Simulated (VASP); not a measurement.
# SbC15O32 (a cell with a defect) in VASP: single point with PBE

Aim: the single point of SbC15O32 (a cell with a defect) with PBE.

Everything below comes from runs of VASP 6.6.1. Logs are shortened: lines on timing, memory, paths and dates and some standing lists are left out, and cuts for length are marked.

**1. The cell of the first run**

The cell holds a defect, 48 atoms: a = 9.748 Å, b = 9.748 Å, c = 9.748 Å, α = 121.21°, β = 99.24°, γ = 108.74°.

**2. Single point, PBE**

INCAR reads:

```
PREC     = Accurate       # precision mode
ENCUT    = 520            # plane-wave cutoff, eV
EDIFF    = 1E-6           # SCF threshold, eV
ISMEAR   = -1             # smearing method
SIGMA    = 0.01           # smearing width, eV
LREAL    = Auto         
LASPH    = True           # aspherical terms in the spheres
NELM     = 100            # most SCF steps
ALGO     = Normal         # electronic algorithm
ISIF     = 2              # what is computed and relaxed
LWAVE    = False          # write WAVECAR
LCHARG   = False          # write CHGCAR
GGA      = PE             # functional
NBANDS   = 158            # bands
NELECT   = 256.0        
LUSENCCL = False
```

KPOINTS reads:

```
regular mesh
0
Gamma
  3 3 3
```

POSCAR reads:

```
SbC15O32
1.0
   -4.7845453300      6.3155396400      5.6788908400
    4.7845453300     -6.3155396400      5.6788908400
    4.7845453300      6.3155396400     -5.6788908400
Sb C O
1 15 32
Direct
    0.8014992600      0.6250000000      0.6764992600
    0.3014992600      0.1250000000      0.6764992600
    0.3014992600      0.6250000000      0.1764992600
    0.8014992600      0.1250000000      0.1764992600
    0.5514992600      0.3750000000      0.1764992600
    0.0514992600      0.8750000000      0.1764992600
    0.0514992600      0.3750000000      0.6764992600
    0.5514992600      0.8750000000      0.6764992600
    0.4485007400      0.1250000000      0.3235007400
    0.9485007400      0.6250000000      0.3235007400
    0.9485007400      0.1250000000      0.8235007400
    0.4485007400      0.6250000000      0.8235007400
    0.1985007400      0.3750000000      0.3235007400
    0.6985007400      0.8750000000      0.3235007400
    0.6985007400      0.3750000000      0.8235007400
    0.1985007400      0.8750000000      0.8235007400
    0.1399557400      0.4172770700      0.4236497900
    0.6399557400      0.9172770700      0.4236497900
    0.6399557400      0.4172770700      0.9236497900
    0.1399557400      0.9172770700      0.9236497900
    0.2563727200      0.3327229300      0.2226786700
    0.7563727200      0.8327229300      0.2226786700
    0.7563727200      0.3327229300      0.7226786700
    0.2563727200      0.8327229300      0.7226786700
    0.3899557400      0.4663059500      0.7226786700
    0.8899557400      0.9663059500      0.7226786700
    0.8899557400      0.4663059500      0.2226786700
    0.3899557400      0.9663059500      0.2226786700
    0.6100442600      0.5336940500      0.2773213300
    0.1100442600      0.0336940500      0.2773213300
    0.1100442600      0.5336940500      0.7773213300
    0.6100442600      0.0336940500      0.7773213300
    0.5063727200      0.2836940500      0.4236497900
    0.0063727200      0.7836940500      0.4236497900
    0.0063727200      0.2836940500      0.9236497900
    0.5063727200      0.7836940500      0.9236497900
    0.4936272800      0.7163059500      0.5763502100
    0.9936272800      0.2163059500      0.5763502100
    0.9936272800      0.7163059500      0.0763502100
    0.4936272800      0.2163059500      0.0763502100
    0.7436272800      0.6672770700      0.7773213300
    0.2436272800      0.1672770700      0.7773213300
    0.2436272800      0.6672770700      0.2773213300
    0.7436272800      0.1672770700      0.2773213300
    0.8600442600      0.5827229300      0.5763502100
    0.3600442600      0.0827229300      0.5763502100
    0.3600442600      0.5827229300      0.0763502100
    0.8600442600      0.0827229300      0.0763502100
```

Potentials or basis: VASP PAW PBE potentials, release 64 (Sb, C, O).

Run with:

```console
$ cat potpaw_PBE.64/Sb/POTCAR potpaw_PBE.64/C/POTCAR potpaw_PBE.64/O/POTCAR > POTCAR
$ mpirun -np 1 vasp_std > vasp.out
```

OUTCAR:

```text
PREC = Accurate
   ENCUT = 520
   EDIFF = 1E-6
   ISMEAR = -1
   LREAL = Auto
   LASPH = True
   NELM = 100
   ISIF = 2
   GGA = PE
   NELECT = 256.0

 ion  position               nearest neighbor table
   1  0.801  0.625  0.676-  41 1.17  45 1.17
   2  0.301  0.125  0.676-  42 1.17  46 1.17
   3  0.301  0.625  0.176-  43 1.17  47 1.17
   4  0.801  0.125  0.176-  44 1.17  48 1.17
   5  0.551  0.375  0.176-  29 1.17  40 1.17
   6  0.051  0.875  0.176-  30 1.17  39 1.17
[... 8 lines left out ...]
  15  0.699  0.375  0.824-  19 1.17  23 1.17
  16  0.199  0.875  0.824-  20 1.17  24 1.17
  17  0.140  0.417  0.424-  13 1.17
[... 29 lines left out ...]
  47  0.360  0.583  0.076-   3 1.17
  48  0.860  0.083  0.076-   4 1.17

 -----------------------------------------------------------------------------
|                                                                             |
|           W    W    AA    RRRRR   N    N  II  N    N   GGGG   !!!           |
|           W    W   A  A   R    R  NN   N  II  NN   N  G    G  !!!           |
|           W    W  A    A  R    R  N N  N  II  N N  N  G       !!!           |
|           W WW W  AAAAAA  RRRRR   N  N N  II  N  N N  G  GGG   !            |
|           WW  WW  A    A  R   R   N   NN  II  N   NN  G    G                |
|           W    W  A    A  R    R  N    N  II  N    N   GGGG   !!!           |
|                                                                             |
|     The distance between some ions is very small. Please check the          |
|     nearest-neighbor list in the OUTCAR file.                               |
|     I HOPE YOU KNOW WHAT YOU ARE DOING!                                     |
|                                                                             |
 -----------------------------------------------------------------------------

  LATTYP: Found a body centered orthorhombic cell.
 ALAT       =     9.5690906600
 B/A-ratio  =     1.1869238242
 C/A-ratio  =     1.3199874187

  Lattice vectors:

 A1 = (   4.7845453300,  -6.3155396400,  -5.6788908400)
 A2 = (  -4.7845453300,  -6.3155396400,   5.6788908400)
 A3 = (  -4.7845453300,   6.3155396400,  -5.6788908400)

Analysis of symmetry for initial positions (statically):
=====================================================================
 Subroutine PRICEL returns:
 Original cell was already a primitive cell.

 Routine SETGRP: Setting up the symmetry group for a
 body centered orthorhombic supercell.

 Subroutine GETGRP returns: Found  2 space group operations
 (whereof  1 operations were pure point group operations)
 out of a pool of  8 trial point group operations.

The static configuration has the point symmetry C_1 .
 The point group associated with its full space group is C_2 .

Analysis of symmetry for dynamics (positions and initial velocities):
=====================================================================
 Subroutine PRICEL returns:
 Original cell was already a primitive cell.

 Routine SETGRP: Setting up the symmetry group for a
 body centered orthorhombic supercell.

 Subroutine GETGRP returns: Found  2 space group operations
 (whereof  1 operations were pure point group operations)
 out of a pool of  8 trial point group operations.

The dynamic configuration has the point symmetry C_1 .
 The point group associated with its full space group is C_2 .

 Subroutine INISYM returns: Found  2 space group operations
 (whereof  1 operations are pure point group operations),
 and found     1 'primitive' translations

----------------------------------------------------------------------------------------

                                     Primitive cell

  volume of cell :     686.3959

  direct lattice vectors                    reciprocal lattice vectors
    -4.784545330  6.315539640  5.678890840     0.000000000  0.079169798  0.088045362
     4.784545330 -6.315539640  5.678890840     0.104503138  0.000000000  0.088045362
     4.784545330  6.315539640 -5.678890840     0.104503138  0.079169798  0.000000000

  length of vectors
     9.748216049  9.748216049  9.748216049     0.118405417  0.136648789  0.131105922

[... 102 lines left out ...]

 KPOINTS: regular mesh

Automatic generation of k-mesh.
 Grid dimensions read from file:
 generate k-points for:    3    3    3

 Generating k-lattice:

  Cartesian coordinates                     Fractional coordinates (reciprocal lattice)
     0.000000000  0.026389933  0.029348454     0.333333333 -0.000000000  0.000000000
     0.034834379  0.000000000  0.029348454     0.000000000  0.333333333  0.000000000
     0.034834379  0.026389933  0.000000000     0.000000000 -0.000000000  0.333333333

  Length of vectors
     0.039468472  0.045549596  0.043701974

  Shift w.r.t. Gamma in fractional coordinates (k-lattice)
     0.000000000  0.000000000  0.000000000

 Subroutine IBZKPT returns following result:
 ===========================================

 Found     10 irreducible k-points:

 Following reciprocal coordinates:
            Coordinates               Weight
  0.000000  0.000000  0.000000      1.000000
  0.333333  0.000000  0.000000      4.000000
  0.000000  0.333333  0.000000      2.000000
 -0.333333  0.000000  0.333333      2.000000
  0.333333  0.333333  0.000000      4.000000
  0.333333  0.000000  0.333333      4.000000
 -0.333333  0.333333  0.000000      4.000000
 -0.333333  0.333333  0.333333      2.000000
  0.333333 -0.333333  0.333333      2.000000
 -0.333333 -0.333333  0.333333      2.000000
   k-points           NKPTS =     10   k-points in BZ     NKDIM =     10   number of bands    NBANDS=    158
   number of dos      NEDOS =    301   number of ions     NIONS =     48
   total plane-waves  NPLWV = 512000
   dimension x,y,z NGX =    80 NGY =   80 NGZ =   80
   dimension x,y,z NGXF=   160 NGYF=  160 NGZF=  160
   ions per type =               1  15  32
   NGX,Y,Z   is equivalent  to a cutoff of  13.64, 13.64, 13.64 a.u.
   NGXF,Y,Z  is equivalent  to a cutoff of  27.29, 27.29, 27.29 a.u.
 SYSTEM =  unknown system
   PREC   = accura    normal or accurate (medium, high low for compatibility)
   ISTART =      0    job   : 0-new  1-cont  2-samecut
   ICHARG =      2    charge: 1-file 2-atom 10-const
   ISPIN  =      1    spin polarized calculation?
   LNONCOLLINEAR =      F non collinear calculations
   LSORBIT =      F    spin-orbit coupling
   LASPH  =      T    aspherical Exc in radial PAW
   ENCUT  =  520.0 eV  38.22 Ry    6.18 a.u.  18.13 18.13 18.13*2*pi/ulx,y,z
   NELM   =    100;   NELMIN=  2; NELMDL= -5     # of ELM steps
   EDIFF  = 0.1E-05   stopping-criterion for ELM
   LREAL  =      T    real-space projection
   EDIFFG = 0.1E-04   stopping-criterion for IOM
   NSW    =      0    number of steps for IOM
   IBRION =     -1    ionic relax: 0-MD 1-quasi-New 2-CG
   NFREE  =      0    steps in history (QN), initial steepest desc. (CG)
   ISIF   =      2    stress and relaxation
   ISYM   =      2    0-nonsym 1-usesym 2-fastsym
   POTIM  = 0.5000    time-step for ionic-motion
   TEBEG  =    0.0;   TEEND  =   0.0 temperature during run
   PSTRESS=    0.0 pullay stress
   NELECT =     256.0000    total number of electrons
   NUPDOWN=      -1.0000    fix difference up-down
   EMIN   =  10.00;   EMAX   =-10.00  energy-range for DOS
   EFERMI =   0.00;   METHOD = LEGACY
   ISMEAR =    -1;   SIGMA  =   0.01  broadening in eV -4-tet -1-fermi 0-gaus
   EFERMI_NEDOS =   21; number of points for ismear=-14 and -15
   IALGO  =     38    algorithm
   IMIX   =      4    mixing-type and parameters
     AMIX     =   0.40;   BMIX     =  1.00
     AMIX_MAG =   1.60;   BMIX_MAG =  1.00
  volume/ion in A,a.u.               =      14.30        96.50
  Fermi-wavevector in a.u.,A,eV,Ry     =   1.178410  2.226873 18.893748  1.388651
  Thomas-Fermi vector in A             =   2.314740
   LORBIT       =      0    0 simple, 1 ext, 2 COOP (PROOUT), +10 PAW based schemes
   GGA     = PE    functional components
[... 5 lines left out ...]
 non-spin polarized calculation
  energy-cutoff  :      520.00
  volume of cell :      686.40
 maximum number of plane-waves:     18496
 NGX is ok and might be reduce to    80

 number of electron     255.9999994 magnetization

 Free energy of the ion-electron system (eV)
  ---------------------------------------------------
  ext. energy  EPLUGINS =         0.00000000
  ---------------------------------------------------
  free energy    TOTEN  =      -306.89226939 eV

  energy without entropy =     -306.89226939  energy(sigma->0) =     -306.89226939

 E-fermi :  -2.5165     XC(G=0):  -8.0553

 val. band max:       -2.8152072342   @ k =  -0.3333  -0.3333   0.3333
 cond. band min:       3.0788202251   @ k =   0.3333  -0.3333   0.3333
 fundamental gap:      5.8940274593
 Fermi energy:        -2.5164509031

 k-point     1 :       0.0000    0.0000    0.0000
  band No.  band energies     occupation
      1     -24.0273      2.00000
      2     -24.0053      2.00000
      3     -23.9398      2.00000
      4     -23.9329      2.00000
      5     -23.5917      2.00000
      6     -23.5693      2.00000
[... 1419 lines left out ...]
    139       4.8952      0.00000
    140       5.0187      0.00000
 [bands above 140 left out]

------------------------ aborting loop because EDIFF is reached ----------------------------------------

  FORCE on cell =-STRESS in cart. coord.  units (eV):
  Direction    XX          YY          ZZ          XY          YZ          ZX
  --------------------------------------------------------------------------------------
  -------------------------------------------------------------------------------------
  Total      213.0854376     -0.6196713    101.1158370      0.0000000      0.0000000   -133.7553551
  in kB      497.3815852     -1.4464295    236.0234273      0.0000000      0.0000000   -312.2102163
  external PRESSURE =     243.9861943 kB  Pullay stress =       0.0000000 kB

 VOLUME and BASIS-vectors are now :
 -----------------------------------------------------------------------------
  energy-cutoff  :      520.00
  volume of cell :      686.40
      direct lattice vectors                 reciprocal lattice vectors
    -4.784545330  6.315539640  5.678890840     0.000000000  0.079169798  0.088045362
     4.784545330 -6.315539640  5.678890840     0.104503138  0.000000000  0.088045362
     4.784545330  6.315539640 -5.678890840     0.104503138  0.079169798  0.000000000

 POSITION                                       TOTAL-FORCE (eV/Angst)
 -----------------------------------------------------------------------------------
      2.39227      5.38715      4.25917        -0.000000     -0.922705      0.000000
      2.39227      5.38715     -1.41972        -0.000000     -0.072573      0.000000
      2.39227     -0.92839      4.25917        -0.000000      0.012621      0.000000
     -2.39227      5.38715      4.25917        -0.000000     -0.014310      0.000000
      0.00000      2.22938      4.25917        -0.429072     -0.147634     -0.217457
      4.78455     -4.08616      4.25917         0.541098      0.100079      0.197402
[... 40 lines left out ...]
      1.43072     -0.92414      4.92029        -0.713693     -0.000635      0.456404
     -3.35383      5.39140      4.92029        -0.700478      0.002284      0.421064
 -----------------------------------------------------------------------------------
    total drift:                               -0.000000     -0.004138     -0.000000

  FREE ENERGIE OF THE ION-ELECTRON SYSTEM (eV)
  ---------------------------------------------------
  free  energy   TOTEN  =      -306.8922693927 eV

  energy  without entropy=     -306.8922693927  energy(sigma->0) =     -306.89226939
```

Wall time 76 s (1 × NVIDIA H100 80GB with 1 thread of Intel Xeon 8481C, shared host); peak memory 2 GiB.

What came out:

```
Free energy   : -306.8923 eV
Largest force : 121.958 eV/Å
```

Forces in eV/Å, atoms in the order of the input:
```
Sb     0.000   -0.923    0.000
C      0.000   -0.073    0.000
C      0.000    0.013    0.000
C      0.000   -0.014    0.000
C     -0.429   -0.148   -0.217
C      0.541    0.100    0.197
C     -0.541    0.100   -0.197
C      0.429   -0.148    0.217
C     -0.997    0.080   -0.643
C     -0.190    0.062   -0.022
C      0.997    0.080    0.643
C      0.190    0.062    0.022
C      0.151   -0.023   -0.093
C     -0.151   -0.023    0.093
C      1.192    0.165   -1.056
C     -1.192    0.165    1.056
O      0.651   -0.001   -0.411
O      0.780    0.021   -0.483
O      0.165    0.028   -0.108
O      1.144   -0.328   -1.240
O     -0.780    0.021    0.483
O     -0.651   -0.001    0.411
O     -1.144   -0.328    1.240
O     -0.165    0.028    0.108
O     -0.796   -0.003   -0.446
O     -1.298    0.178   -1.028
O     -0.663   -0.049   -0.421
O     -0.115   -0.072   -0.071
O      0.962    0.190    0.506
O      0.486    0.020    0.339
O      1.007   -0.164    0.528
O      0.538    0.002    0.353
O      1.298    0.178    1.028
O      0.796   -0.003    0.446
O      0.115   -0.072    0.071
O      0.663   -0.049    0.421
O     -0.962    0.190   -0.506
O     -0.486    0.020   -0.339
O     -1.007   -0.164   -0.528
O     -0.538    0.002   -0.353
O    100.462    0.412  -69.144
O      0.688    0.025   -0.492
O      0.714   -0.001   -0.456
O      0.700    0.002   -0.421
O   -100.462    0.412   69.144
O     -0.688    0.025    0.492
O     -0.714   -0.001    0.456
O     -0.700    0.002    0.421
```

Levels at points of the mesh, in eV from the Fermi level:
| k point | band 124 | band 125 | band 126 | band 127 | band 128 | band 129 | band 130 | band 131 | band 132 | band 133 |
| --- | --- | --- | --- | --- | --- | --- | --- | --- | --- | --- |
| (0.00, 0.00, 0.00) | -0.49 | -0.45 | -0.37 | -0.33 | -0.31 | 5.64 | 5.93 | 6.14 | 7.17 | 7.19 |

Caveat: the cell carries a net charge on a neutralising background, which shifts energy and pressure; the cell is charged against a uniform background, so pressure and absolute levels hang on convention; atoms lie so close that the PAW spheres overlap strongly, which falsifies energies and pressures; spin-orbit coupling is left out, which moves the levels of the heavy elements.
